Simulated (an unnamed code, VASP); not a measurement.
# Two plane-wave programs on TiO2

File POSCAR:

```
TiO2
1.0
    1.4740970000     -4.7965300000      0.0000000000
    1.4740970000      4.7965300000      0.0000000000
    0.0000000000      0.0000000000     10.2352230000
Ti O
4 8
Direct
    0.8669130000      0.1330870000      0.5831420000
    0.1330870000      0.8669130000      0.4168580000
    0.8669130000      0.1330870000      0.9168580000
    0.1330870000      0.8669130000      0.0831420000
    0.5000000000      0.5000000000      0.5000000000
    0.5000000000      0.5000000000      0.0000000000
    0.9342350000      0.0657650000      0.7500000000
    0.0657650000      0.9342350000      0.2500000000
    0.7544000000      0.2456000000      0.1028660000
    0.2456000000      0.7544000000      0.8971340000
    0.2456000000      0.7544000000      0.6028660000
    0.7544000000      0.2456000000      0.3971340000
```

File INCAR.step1:

```
SYSTEM = TiO2
PREC = Accurate
ENCUT = 520
ISMEAR = -1
SIGMA = 0.05
LREAL = .False.
LASPH = .True.
NELM = 150
LMAXMIX = 4
LDAU = .True.
LDAUTYPE = 2
LDAUL = 2 -1
LDAUU = 3 0
LDAUJ = 0 0
NBANDS = 60
GGA = PE
ALGO = Normal
EDIFF = 1E-4
LWAVE = .True.
LCHARG = .False.
KPAR = 2
```

File INCAR.step2:

```
SYSTEM = TiO2
PREC = Accurate
ENCUT = 520
EDIFF = 1E-6
ISMEAR = -1
SIGMA = 0.05
LREAL = .False.
LASPH = .True.
NELM = 150
ALGO = Normal
ISIF = 2
LWAVE = .False.
LCHARG = .False.
LMAXMIX = 4
LDAU = .True.
LDAUTYPE = 2
LDAUL = 2 -1
LDAUU = 3 0
LDAUJ = 0 0
LDAUPRINT = 1
METAGGA = R2SCAN
LMIXTAU = .True.
NBANDS = 60
ISTART = 1
KPAR = 2
```

KPOINTS

```
regular mesh
0
Gamma
  9 9 3
  0 0 0
```

Contents of input.yaml:

```yaml
crystal:
  lattice:
    - [1.474097, -4.79653, 0.0]
    - [1.474097, 4.79653, 0.0]
    - [0.0, 0.0, 10.235223]
  atoms:
    - { symbol: Ti, position: [0.866913, 0.133087, 0.583142] }
    - { symbol: Ti, position: [0.133087, 0.866913, 0.416858] }
    - { symbol: Ti, position: [0.866913, 0.133087, 0.916858] }
    - { symbol: Ti, position: [0.133087, 0.866913, 0.083142] }
    - { symbol: O, position: [0.5, 0.5, 0.5] }
    - { symbol: O, position: [0.5, 0.5, 0.0] }
    - { symbol: O, position: [0.934235, 0.065765, 0.75] }
    - { symbol: O, position: [0.065765, 0.934235, 0.25] }
    - { symbol: O, position: [0.7544, 0.2456, 0.102866] }
    - { symbol: O, position: [0.2456, 0.7544, 0.897134] }
    - { symbol: O, position: [0.2456, 0.7544, 0.602866] }
    - { symbol: O, position: [0.7544, 0.2456, 0.397134] }
hamiltonian:
  xc: r2scan
  pseudopotentials: { kind: paw }
  hubbard: { sites: [{ species: Ti, l: d, u_eff: 3.0 }] }
kpoints:
  mp_grid: { grid: [9, 9, 3] }
  band_path:
    path:
      - [[0.0, 0.0, 0.0], [0.2736122734, 0.2736122734, 0.0], [0.0, 0.5, 0.0], [0.0, 0.5, 0.5], [0.2736122734, 0.2736122734, 0.5], [0.0, 0.0, 0.5], [0.0, 0.0, 0.0], [-0.5, 0.5, 0.0], [-0.2736122734, 0.7263877266, 0.0], [-0.2736122734, 0.7263877266, 0.5], [-0.5, 0.5, 0.5], [-0.5, 0.5, 0.0]]
      - [[0.0, 0.0, 0.5], [-0.5, 0.5, 0.5]]
    npoints: 10
scf:
  occupations: { method: fermi_dirac, width: 0.05 }
  n_extra_bands: 30
output:
  forces: true
  stress: true
  eigenvalues: true
  fatbands: false
```

Alike in both runs: functional r2SCAN; k mesh 9 × 9 × 3; occupations fermi-dirac, width 0.05 eV; no spin polarisation; Hubbard terms Ti d U = 3.0 eV.

```csv
,VASP,unnamed code
version,VASP 6.6.1,unnamed code
potentials or method,"VASP PAW PBE potentials, release 64 (Ti_sv, O)",unnamed-code PAW
plane-wave cutoff (eV),520,500
valence electrons in the cell,96,96
task,single point,band structure
```

```csv
,VASP,unnamed code,unnamed code less VASP
gap on the k mesh at the Fermi level (eV),3.20,3.16,-0.043
least direct gap on the mesh (eV),3.30,3.26,-0.038
pressure (GPa),0.4,-3.5,-3.87
"traceless stress, the component that is largest in VASP (GPa)",1.83,1.26,-0.571
rms of the force components (eV/Å),0.164,0.140,-0.0237
```

VASP's potentials were made for PBE, not for r2SCAN. The programs project onto different local orbitals, so the same U acts differently, and such runs can settle in different states. Atom by atom the forces differ by 0.257 eV/Å (rms over components).

Run times:

|  | VASP | unnamed code |
| --- | --- | --- |
| wall time | not given | 42 s |
| run on | 2 cores (one MPI rank each) | 4 threads |
| processor | AMD EPYC 9R45 (Zen 5) | Arm Neoverse V1 |
| launch command | `mpirun -np 2 vasp_std > vasp.out` | `dft run input.yaml --threads 4 --pin off --max-ram 11264MiB --backend cpu --events-out ev --progress --plain --runs-dir out` |

Each run was timed once on a shared host, so it is rough. A time includes anything else that the run computed. The unnamed code was a development build. These times show the scale of the cost.
